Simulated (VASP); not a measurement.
# TiCo (P4mm) in VASP: single point with PBEsol

Aim: the single point of TiCo with PBEsol.

Everything below comes from runs of VASP 6.6.1. Logs are shortened: lines on timing, memory, paths and dates and some standing lists are left out, and cuts for length are marked.

### 1 The cell of the first run

The structure is tetragonal, space group P4mm (No. 99). Conventional cell: a = 2.986 Å, b = 2.986 Å, c = 2.986 Å, α = 90.00°, β = 90.00°, γ = 90.00°. Ti (site symmetry 4mm) has 8 Co at 2.53 to 2.65 Å and 6 Ti at 2.99 Å within 3.3 Å. Within 3.3 Å of Co (site symmetry 4mm) lie 8 Ti at 2.53 to 2.65 Å and 6 Co at 2.99 Å.

### 2 Single point, PBEsol, collinear spin, ferromagnetic start (all Ti atoms moved -0.100 Å, as atom 1 along Cartesian [0 0 1])

The input, INCAR:

```
PREC = Accurate
ENCUT = 520
EDIFF = 1E-6
ISMEAR = 0
SIGMA = 0.15
LREAL = False
LASPH = True
NELM = 150
ALGO = Normal
ISIF = 2
LWAVE = False
LCHARG = True
ISPIN = 2
MAGMOM = 0 0.4
LORBIT = 11
LMAXMIX = 4
GGA = PS
LELF = True
LVHAR = True
NBANDS = 22
```

The input, KPOINTS:

```
Automatic mesh
0
Gamma
  16 16 16
```

The input, POSCAR:

```
TiCo
1.0
    2.9861109900      0.0000000000      0.0000000000
    0.0000000000      2.9861109900      0.0000000000
    0.0000000000      0.0000000000      2.9861109900
Ti Co
1 1
Direct
    0.0000000000      0.0000000000     -0.0334883735
    0.5000000000      0.5000000000      0.5000000000
```

Potentials or basis: VASP PAW PBE potentials, release 64 (Ti_sv, Co).

Launch:

```
> cat potpaw_PBE.64/Ti_sv/POTCAR potpaw_PBE.64/Co/POTCAR > POTCAR
> mpirun -np 1 vasp_std > vasp.out
```

OUTCAR:

```text
PREC = Accurate
   ENCUT = 520
   EDIFF = 1E-6
   ISMEAR = 0
   LREAL = False
   LASPH = True
   NELM = 150
   ISIF = 2
   ISPIN = 2
   LORBIT = 11
   GGA = PS

 ion  position               nearest neighbor table
   1  0.000  0.000  0.967-   2 2.53   2 2.53   2 2.53   2 2.53   2 2.65   2 2.65   2 2.65   2 2.65

   2  0.500  0.500  0.500-   1 2.53   1 2.53   1 2.53   1 2.53   1 2.65   1 2.65   1 2.65   1 2.65

  LATTYP: Found a simple cubic cell.
 ALAT       =     2.9861109900

  Lattice vectors:

 A1 = (   2.9861109900,   0.0000000000,   0.0000000000)
 A2 = (   0.0000000000,   2.9861109900,   0.0000000000)
 A3 = (   0.0000000000,   0.0000000000,   2.9861109900)

Analysis of symmetry for initial positions (statically):
=====================================================================
 Subroutine PRICEL returns:
 Original cell was already a primitive cell.

 Routine SETGRP: Setting up the symmetry group for a
 simple cubic supercell.

 Subroutine GETGRP returns: Found  8 space group operations
 (whereof  8 operations were pure point group operations)
 out of a pool of 48 trial point group operations.

The static configuration has the point symmetry C_4v.

Analysis of symmetry for dynamics (positions and initial velocities):
=====================================================================
 Subroutine PRICEL returns:
 Original cell was already a primitive cell.

 Routine SETGRP: Setting up the symmetry group for a
 simple cubic supercell.

 Subroutine GETGRP returns: Found  8 space group operations
 (whereof  8 operations were pure point group operations)
 out of a pool of 48 trial point group operations.

The dynamic configuration has the point symmetry C_4v.

Analysis of structural, dynamic, and magnetic symmetry:
=====================================================================
 Subroutine PRICEL returns:
 Original cell was already a primitive cell.

 Routine SETGRP: Setting up the symmetry group for a
 simple cubic supercell.

 Subroutine GETGRP returns: Found  8 space group operations
 (whereof  8 operations were pure point group operations)
 out of a pool of 48 trial point group operations.

The overall configuration has the point symmetry C_4v.

 Subroutine INISYM returns: Found  8 space group operations
 (whereof  8 operations are pure point group operations),
 and found     1 'primitive' translations

----------------------------------------------------------------------------------------

                                     Primitive cell

  volume of cell :      26.6267

  direct lattice vectors                    reciprocal lattice vectors
     2.986110990  0.000000000  0.000000000     0.334883735  0.000000000  0.000000000
     0.000000000  2.986110990  0.000000000     0.000000000  0.334883735  0.000000000
     0.000000000  0.000000000  2.986110990     0.000000000  0.000000000  0.334883735

  length of vectors
     2.986110990  2.986110990  2.986110990     0.334883735  0.334883735  0.334883735

  position of ions in fractional coordinates (direct lattice)
     0.000000000  0.000000000  0.966511627
     0.500000000  0.500000000  0.500000000

  ion indices of the primitive-cell ions
   primitive index   ion index
                 1           1
                 2           2

----------------------------------------------------------------------------------------

 KPOINTS: Automatic mesh

Automatic generation of k-mesh.
 Grid dimensions read from file:
 generate k-points for:   16   16   16

 Generating k-lattice:

  Cartesian coordinates                     Fractional coordinates (reciprocal lattice)
     0.020930233  0.000000000  0.000000000     0.062500000  0.000000000  0.000000000
     0.000000000  0.020930233  0.000000000     0.000000000  0.062500000  0.000000000
     0.000000000  0.000000000  0.020930233     0.000000000  0.000000000  0.062500000

  Length of vectors
     0.020930233  0.020930233  0.020930233

  Shift w.r.t. Gamma in fractional coordinates (k-lattice)
     0.000000000  0.000000000  0.000000000

 Subroutine IBZKPT returns following result:
 ===========================================

 Found    405 irreducible k-points:

 Following reciprocal coordinates:
            Coordinates               Weight
  0.000000  0.000000  0.000000      1.000000
  0.062500  0.000000  0.000000      4.000000
  0.000000  0.000000  0.062500      2.000000
  0.125000  0.000000  0.000000      4.000000
  0.000000  0.000000  0.125000      2.000000
  0.187500  0.000000  0.000000      4.000000
[... 16 lines left out ...]
  0.187500  0.062500  0.000000      8.000000
  0.000000  0.187500  0.062500      8.000000
 [... further k-points ...]
   k-points           NKPTS =    405   k-points in BZ     NKDIM =    405   number of bands    NBANDS=     22
   number of dos      NEDOS =    301   number of ions     NIONS =      2
   total plane-waves  NPLWV =  13824
   dimension x,y,z NGX =    24 NGY =   24 NGZ =   24
   dimension x,y,z NGXF=    48 NGYF=   48 NGZF=   48
   ions per type =               1   1
   NGX,Y,Z   is equivalent  to a cutoff of  13.36, 13.36, 13.36 a.u.
   NGXF,Y,Z  is equivalent  to a cutoff of  26.72, 26.72, 26.72 a.u.
 SYSTEM =  unknown system
   PREC   = accura    normal or accurate (medium, high low for compatibility)
   ISTART =      0    job   : 0-new  1-cont  2-samecut
   ICHARG =      2    charge: 1-file 2-atom 10-const
   ISPIN  =      2    spin polarized calculation?
   LNONCOLLINEAR =      F non collinear calculations
   LSORBIT =      F    spin-orbit coupling
   LASPH  =      T    aspherical Exc in radial PAW
   ENCUT  =  520.0 eV  38.22 Ry    6.18 a.u.   5.55  5.55  5.55*2*pi/ulx,y,z
   NELM   =    150;   NELMIN=  2; NELMDL= -5     # of ELM steps
   EDIFF  = 0.1E-05   stopping-criterion for ELM
   LREAL  =      F    real-space projection
   EDIFFG = 0.1E-04   stopping-criterion for IOM
   NSW    =      0    number of steps for IOM
   IBRION =     -1    ionic relax: 0-MD 1-quasi-New 2-CG
   NFREE  =      0    steps in history (QN), initial steepest desc. (CG)
   ISIF   =      2    stress and relaxation
   ISYM   =      2    0-nonsym 1-usesym 2-fastsym
   POTIM  = 0.5000    time-step for ionic-motion
   TEBEG  =    0.0;   TEEND  =   0.0 temperature during run
   PSTRESS=    0.0 pullay stress
   NELECT =      21.0000    total number of electrons
   NUPDOWN=      -1.0000    fix difference up-down
   EMIN   =  10.00;   EMAX   =-10.00  energy-range for DOS
   EFERMI =   0.00;   METHOD = LEGACY
   ISMEAR =     0;   SIGMA  =   0.15  broadening in eV -4-tet -1-fermi 0-gaus
   EFERMI_NEDOS =   21; number of points for ismear=-14 and -15
   IALGO  =     38    algorithm
   IMIX   =      4    mixing-type and parameters
     AMIX     =   0.40;   BMIX     =  1.00
     AMIX_MAG =   1.60;   BMIX_MAG =  1.00
  volume/ion in A,a.u.               =      13.31        89.84
  Fermi-wavevector in a.u.,A,eV,Ry     =   1.512546  2.858298 31.127355  2.287796
  Thomas-Fermi vector in A             =   2.622456
   LORBIT       =     11    0 simple, 1 ext, 2 COOP (PROOUT), +10 PAW based schemes
   GGA     = PS    functional components
   LHFCALC =     F    Hartree Fock is set to
   AEXX    =    0.0000 exact exchange contribution
   IVDW    =     0    specifies the selected vdW correction
   LEPSILON=     F    determine dielectric tensor
   LRPA    =     F    only Hartree local field effects (RPA)
 spin polarized calculation
 Gauss-broadening in eV      SIGMA  =   0.15
  energy-cutoff  :      520.00
  volume of cell :       26.63
 maximum number of plane-waves:       739
 NGX is ok and might be reduce to    24

 number of electron      20.9999988 magnetization       0.0320507

 number of electron      20.9999988 magnetization      -0.0022541

 Free energy of the ion-electron system (eV)
  ---------------------------------------------------
  ext. energy  EPLUGINS =         0.00000000
  ---------------------------------------------------
  free energy    TOTEN  =       -16.84213132 eV

  energy without entropy =      -16.80966212  energy(sigma->0) =      -16.82589672

 E-fermi :   9.7358     XC(G=0): -12.7281

 val. band max:        9.7347353141   @ k =   0.1250   0.4375   0.1875
 cond. band min:       9.7358441854   @ k =   0.4375   0.1875   0.1875
 fundamental gap:      0.0011088713
 Fermi energy:         9.7358377983

 spin component 1

 k-point     1 :       0.0000    0.0000    0.0000
  band No.  band energies     occupation
      1     -47.2134      1.00000
      2     -23.4068      1.00000
      3     -23.4035      1.00000
      4     -23.4035      1.00000
      5       2.0798      1.00000
      6       5.9777      1.00000
[... 14 lines left out ...]
     21      29.0173      0.00000
     22      30.6823      0.00000

 k-point     2 :       0.0625    0.0000    0.0000
  band No.  band energies     occupation
      1     -47.2122      1.00000
      2     -23.4153      1.00000
      3     -23.4059      1.00000
      4     -23.4027      1.00000
      5       2.1576      1.00000
      6       6.0133      1.00000
[... 14 lines left out ...]
     21      29.2537      0.00000
     22      30.4574      0.00000

 k-point     3 :       0.0000    0.0000    0.0625
  band No.  band energies     occupation
      1     -47.2122      1.00000
      2     -23.4186      1.00000
      3     -23.4027      1.00000
      4     -23.4027      1.00000
      5       2.1575      1.00000
      6       6.0120      1.00000
[... 14 lines left out ...]
     21      29.2456      0.00000
     22      30.4826      0.00000
[... 476 lines left out ...]
 k-point    23 :       0.1875    0.0625    0.0000
  band No.  band energies     occupation
      1     -47.2022      1.00000
      2     -23.4975      1.00000
      3     -23.4081      1.00000
      4     -23.3989      1.00000
      5       2.8329      1.00000
      6       6.3025      1.00000
[... 14 lines left out ...]
     21      29.1276      0.00000
     22      30.3611      0.00000

 k-point    24 :       0.0000    0.1875    0.0625
  band No.  band energies     occupation
      1     -47.2022      1.00000
      2     -23.4975      1.00000
      3     -23.4112      1.00000
      4     -23.3957      1.00000
      5       2.8329      1.00000
      6       6.2890      1.00000
[... 14 lines left out ...]
     21      29.1336      0.00000
     22      30.3554      0.00000

 [... further k-points ...]

 spin component 2

 k-point     1 :       0.0000    0.0000    0.0000
  band No.  band energies     occupation
      1     -47.2134      1.00000
      2     -23.4068      1.00000
      3     -23.4036      1.00000
      4     -23.4036      1.00000
      5       2.0796      1.00000
      6       5.9763      1.00000
[... 14 lines left out ...]
     21      29.0169      0.00000
     22      30.6824      0.00000

 k-point     2 :       0.0625    0.0000    0.0000
  band No.  band energies     occupation
      1     -47.2122      1.00000
      2     -23.4154      1.00000
      3     -23.4060      1.00000
      4     -23.4027      1.00000
      5       2.1574      1.00000
      6       6.0119      1.00000
[... 14 lines left out ...]
     21      29.2533      0.00000
     22      30.4574      0.00000

 k-point     3 :       0.0000    0.0000    0.0625
  band No.  band energies     occupation
      1     -47.2122      1.00000
      2     -23.4186      1.00000
      3     -23.4027      1.00000
      4     -23.4027      1.00000
      5       2.1573      1.00000
      6       6.0106      1.00000
[... 14 lines left out ...]
     21      29.2452      0.00000
     22      30.4826      0.00000
[... 476 lines left out ...]
 k-point    23 :       0.1875    0.0625    0.0000
  band No.  band energies     occupation
      1     -47.2023      1.00000
      2     -23.4976      1.00000
      3     -23.4081      1.00000
      4     -23.3989      1.00000
      5       2.8327      1.00000
      6       6.3010      1.00000
[... 14 lines left out ...]
     21      29.1277      0.00000
     22      30.3611      0.00000

 k-point    24 :       0.0000    0.1875    0.0625
  band No.  band energies     occupation
      1     -47.2023      1.00000
      2     -23.4976      1.00000
      3     -23.4112      1.00000
      4     -23.3958      1.00000
      5       2.8327      1.00000
      6       6.2875      1.00000
[... 14 lines left out ...]
     21      29.1337      0.00000
     22      30.3554      0.00000

 [... further k-points ...]

------------------------ aborting loop because EDIFF is reached ----------------------------------------

  FORCE on cell =-STRESS in cart. coord.  units (eV):
  Direction    XX          YY          ZZ          XY          YZ          ZX
  --------------------------------------------------------------------------------------
  -------------------------------------------------------------------------------------
  Total       -1.5458358     -1.5458358     -1.6026634      0.0000000      0.0000000      0.0000000
  in kB      -93.0156648    -93.0156648    -96.4350844      0.0000000      0.0000000      0.0000000
  external PRESSURE =     -94.1554714 kB  Pullay stress =       0.0000000 kB

 VOLUME and BASIS-vectors are now :
 -----------------------------------------------------------------------------
  energy-cutoff  :      520.00
  volume of cell :       26.63
      direct lattice vectors                 reciprocal lattice vectors
     2.986110990  0.000000000  0.000000000     0.334883735  0.000000000  0.000000000
     0.000000000  2.986110990  0.000000000     0.000000000  0.334883735  0.000000000
     0.000000000  0.000000000  2.986110990     0.000000000  0.000000000  0.334883735

 POSITION                                       TOTAL-FORCE (eV/Angst)
 -----------------------------------------------------------------------------------
      0.00000      0.00000      2.88611         0.000000     -0.000000      0.379561
      1.49306      1.49306      1.49306        -0.000000      0.000000     -0.379561
 -----------------------------------------------------------------------------------
    total drift:                                0.000000      0.000000      0.000411

  FREE ENERGIE OF THE ION-ELECTRON SYSTEM (eV)
  ---------------------------------------------------
  free  energy   TOTEN  =       -16.8421313248 eV

  energy  without entropy=      -16.8096621205  energy(sigma->0) =      -16.82589672

 total charge

# of ion       s       p       d       tot
------------------------------------------
    1        2.249   6.179   1.858  10.286
    2        0.522   0.442   7.347   8.311
--------------------------------------------------
tot          2.771   6.621   9.205  18.598

 magnetization (x)

# of ion       s       p       d       tot
------------------------------------------
    1        0.000   0.000  -0.000  -0.000
    2       -0.000   0.000  -0.002  -0.003
--------------------------------------------------
tot         -0.000   0.000  -0.003  -0.003
```

It took 6.9 min on 1 thread of Intel Xeon (Emerald Rapids), shared host; peak memory 0.45 GiB.

What came out:

```
Free energy                                           : -16.8421 eV
Pressure                                              : -9.4 GPa
Largest force                                         : 0.380 eV/Å
Net moment                                            : 0.00 μB per cell
Valence electrons inside the program's atomic spheres : Ti 10.29; Co 8.31
```

Forces on the atoms (eV/Å):
```
Ti   0.000  0.000  0.380
Co   0.000  0.000 -0.380
```

Caveat: the cell differs from its parent crystal (all Ti atoms moved -0.100 Å, as atom 1 along Cartesian [0 0 1]); the cell stands under tension; the PAW data sets were made with another functional, which shifts forces and pressure a little.
